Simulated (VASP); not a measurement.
A run of VASP 6.6.1 is set up as follows.

The input INCAR:

```
SYSTEM = BAs
ALGO     = Normal         ! electronic algorithm
EDIFF    = 1E-6           ! SCF threshold, eV
ENCUT    = 500            ! plane-wave cutoff, eV
GGA      = PE             ! functional
GGA_COMPAT= .FALSE.      
ISIF     = 2              ! what is computed and relaxed
ISMEAR   = 0              ! smearing method
IVDW     = 12             ! dispersion correction
LASPH    = .TRUE.         ! aspherical terms in the spheres
LCHARG   = .TRUE.         ! write CHGCAR
LELF     = .TRUE.         ! ELF
LREAL    = .FALSE.        ! projectors in reciprocal space
LVHAR    = .TRUE.       
LWAVE    = .FALSE.        ! write WAVECAR
NBANDS   = 11             ! bands
NELM     = 120            ! most SCF steps
PREC     = Accurate       ! precision mode
SIGMA    = 0.02           ! smearing width, eV
```

The input KPOINTS:

```
k-points
0
G
  10 10 10
  0 0 0
```

Contents of POSCAR:

```
BAs
1.0
    0.0000000000      2.3820867756      2.3820867756
    2.3820867756      0.0000000000      2.3820867756
    2.3820867756      2.3820867756      0.0000000000
B As
1 1
Direct
    0.0000000000      0.0000000000      0.0000000000
    0.2500000000      0.2500000000      0.2500000000
```

Potentials or basis: VASP PAW PBE potentials, release 64 (B, As).

Run with:

```bash
$ cat potpaw_PBE.64/B/POTCAR potpaw_PBE.64/As/POTCAR > POTCAR
$ mpirun -np 1 vasp_std > vasp.out
```

Question: What does it give for the dispersion energy per atom?

Answer: -0.333 eV.

Question: Estimate the pressure.

Answer: 0.7 GPa.

Run time: the PBE+D3(BJ) single point behind this (2 atoms in its input) needed 16 s on one MPI rank of Intel Xeon 8481C. The host was shared, so the time is rough.
